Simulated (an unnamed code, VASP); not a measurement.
Two plane-wave programs on CsBr

POSCAR

```
CsBr
1.0
    0.0000000000      4.0917654322      4.0917654322
    4.0917654322      0.0000000000      4.0917654322
    4.0917654322      4.0917654322      0.0000000000
Cs Br
1 1
Direct
    0.0000000000      0.0000000000      0.0000000000
    0.2500000000      0.2500000000      0.2500000000
```

The input INCAR.step1:

```
PREC = Accurate ; ENCUT = 400
EDIFF = 1E-5 ; ISMEAR = 0
SIGMA = 0.01 ; LREAL = F
LASPH = T ; NELM = 120
ALGO = Normal ; ISIF = 2
LWAVE = T ; LCHARG = F
NBANDS = 15 ; GGA = PE
GGA_COMPAT = F
```

The input INCAR.step2:

```
PREC = Accurate ; ENCUT = 400
EDIFF = 1E-6 ; ISMEAR = 0
SIGMA = 0.01 ; LREAL = F
LASPH = T ; NELM = 120
ALGO = Normal ; ISIF = 2
LWAVE = F ; LCHARG = F
GGA = PE ; LHFCALC = T
AEXX = 0.05 ; HFSCREEN = 0.1
PRECFOCK = Normal ; NBANDS = 15
ISTART = 1 ; GGA_COMPAT = F
```

Contents of KPOINTS:

```
regular mesh
0
Gamma
  2 2 2
```

Input for the unnamed code:

```yaml
crystal:
  lattice:
    - [0.0, 4.0917654322, 4.0917654322]
    - [4.0917654322, 0.0, 4.0917654322]
    - [4.0917654322, 4.0917654322, 0.0]
  atoms:
    - { symbol: Cs, position: [0.0, 0.0, 0.0] }
    - { symbol: Br, position: [0.25, 0.25, 0.25] }
kpoints:
  mp_grid: { grid: [2, 2, 2] }
hamiltonian:
  xc: { exchange: pbe, correlation: pbe, exx: { coeff: 0.05, omega: 0.1 } }
scf:
  occupations: { method: fixed }
  n_extra_bands: 4
output:
  forces: true
  stress: true
  eigenvalues: true
```

Alike in both runs: task single point; functional PBE-based screened hybrid with a share of 0.05 of exact exchange and HFSCREEN = 0.1; k mesh 2 × 2 × 2; no spin polarisation.

|  | VASP | unnamed code |
| --- | --- | --- |
| version | VASP 6.6.1 | unnamed code |
| potentials or method | VASP PAW PBE potentials, release 64 (Cs_sv, Br) | plane waves |
| plane-wave cutoff (eV) | 400 | 420 |
| occupations | gaussian, width 0.01 eV | fixed |
| valence electrons in the cell | 16 | 16 |

|  | VASP | unnamed code | unnamed code less VASP |
| --- | --- | --- | --- |
| gap on the k mesh at the Fermi level (eV) | 4.25 | 4.24 | -0.009 |
| pressure (GPa) | 0.0 | 0.1 | +0.03 |

VASP's potentials were made for PBE, not for PBE-based screened hybrid. The unnamed code's warnings: stress exchange threshold loose, stress scf threshold loose.

The k mesh is coarse, so the values compare programs but aren't converged. Neither program's run includes spin-orbit coupling.

Run times:

- unnamed code: 6.1 s of wall time on 4 threads of an Intel Xeon Platinum 8259CL (Skylake/Cascade Lake), started by `dft run input.yaml --threads 4 --pin off --max-ram 3686MiB --backend cpu --events-out ev --progress --plain --runs-dir out`.

Each run was timed once on a shared host, so it is rough. A time includes anything else that the run computed. The unnamed code was a development build.
